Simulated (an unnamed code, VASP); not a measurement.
# Two plane-wave programs on Si3N4

The input INCAR:

```
PREC = Accurate ; ENCUT = 600
EDIFF = 1E-6 ; ISMEAR = 0
SIGMA = 0.02 ; LREAL = F
LASPH = T ; NELM = 100
ALGO = Normal ; ISIF = 3
LWAVE = F ; LCHARG = F
GGA = PE ; IBRION = 2
NSW = 70 ; EDIFFG = -0.005
```

The input KPOINTS:

```
Automatic mesh
0
Gamma
  6 6 8
```

The input POSCAR:

```
Si3N4
1.0
    7.6192367481      0.0000000000      0.0000000000
   -3.8096183740      6.5984525813      0.0000000000
    0.0000000000      0.0000000000      2.9112990899
Si N
6 8
Direct
    0.7678317162      0.1740753499      0.3256285714
    0.5937563663      0.7678317162      0.8256285714
    0.8259246501      0.5937563663      0.3256285714
    0.2321682838      0.8259246501      0.8256285714
    0.4062436337      0.2321682838      0.3256285714
    0.1740753499      0.4062436337      0.8256285714
    0.0298827494      0.3299417877      0.3256285714
    0.6999409617      0.0298827494      0.8256285714
    0.6700582123      0.6999409617      0.3256285714
    0.9701172506      0.6700582123      0.8256285714
    0.3000590383      0.9701172506      0.3256285714
    0.3299417877      0.3000590383      0.8256285714
    0.3333333333      0.6666666667     -0.1743714286
    0.6666666667      0.3333333333      0.3256285714
```

Input for the unnamed code:

```yaml
crystal:
  lattice:
    - [7.6192367481, 0.0, 0.0]
    - [-3.809618374, 6.5984525813, 0.0]
    - [0.0, 0.0, 2.9112990899]
  atoms:
    - { symbol: Si, position: [0.7678317162, 0.1740753499, 0.3256285714] }
    - { symbol: Si, position: [0.5937563663, 0.7678317162, 0.8256285714] }
    - { symbol: Si, position: [0.8259246501, 0.5937563663, 0.3256285714] }
    - { symbol: Si, position: [0.2321682838, 0.8259246501, 0.8256285714] }
    - { symbol: Si, position: [0.4062436337, 0.2321682838, 0.3256285714] }
    - { symbol: Si, position: [0.1740753499, 0.4062436337, 0.8256285714] }
    - { symbol: "N", position: [0.0298827494, 0.3299417877, 0.3256285714] }
    - { symbol: "N", position: [0.6999409617, 0.0298827494, 0.8256285714] }
    - { symbol: "N", position: [0.6700582123, 0.6999409617, 0.3256285714] }
    - { symbol: "N", position: [0.9701172506, 0.6700582123, 0.8256285714] }
    - { symbol: "N", position: [0.3000590383, 0.9701172506, 0.3256285714] }
    - { symbol: "N", position: [0.3299417877, 0.3000590383, 0.8256285714] }
    - { symbol: "N", position: [0.3333333333, 0.6666666667, -0.1743714286] }
    - { symbol: "N", position: [0.6666666667, 0.3333333333, 0.3256285714] }
basis:
  ecutwfc: 420
kpoints:
  mp_grid: { grid: [6, 6, 8] }
hamiltonian:
  xc: pbe
scf:
  occupations: { method: gaussian, width: 0.02 }
output:
  forces: true
  stress: true
  eigenvalues: true
relax:
  adjacent_minimum: "off"
  f_tol: 0.005
  max_steps: 50
  cell: { stress_tol: 0.05 }
```

Alike in both runs: task relaxation of cell and atoms; functional PBE; k mesh 6 × 6 × 8; occupations gaussian, width 0.02 eV; no spin polarisation.

|  | VASP | unnamed code |
| --- | --- | --- |
| version | VASP 6.6.1 | unnamed code |
| potentials or method | VASP PAW PBE potentials, release 64 (Si, N) | scalar-relativistic, plane waves, PAW |
| plane-wave cutoff (eV) | 600 | 420 |
| valence electrons in the cell | 64 | 64 |

VASP gave:

```
gap on the k mesh at the Fermi level, each at its own relaxed structure (eV)  : 4.27
relaxed volume (Å³/atom)                                                      : 10.61
relaxed length of the cell vector where the two differ most in proportion (Å) : 7.659
```

Problem. Estimate the unnamed code's values.

Solution. gap on the k mesh at the Fermi level, each at its own relaxed structure (eV): 4.27; relaxed volume (Å³/atom): 10.63; relaxed length of the cell vector where the two differ most in proportion (Å): 7.664.

Run times:

|  | unnamed code | VASP |
| --- | --- | --- |
| wall time | 70 s | not given |
| run on | 4 threads | 1 core |
| processor | Intel Xeon at 2.5 GHz (Skylake/Cascade Lake) | Intel Xeon 8259CL |
| launch command | `dft run input.yaml --threads 4 --pin off --max-ram 10240MiB --backend cpu --events-out ev --progress --plain --runs-dir out` | `mpirun -np 1 vasp_std > vasp.out` |

Each run was timed once on a shared host, so it is rough. The unnamed code's time covers its whole relaxation, of 7 steps. The unnamed code was a development build.
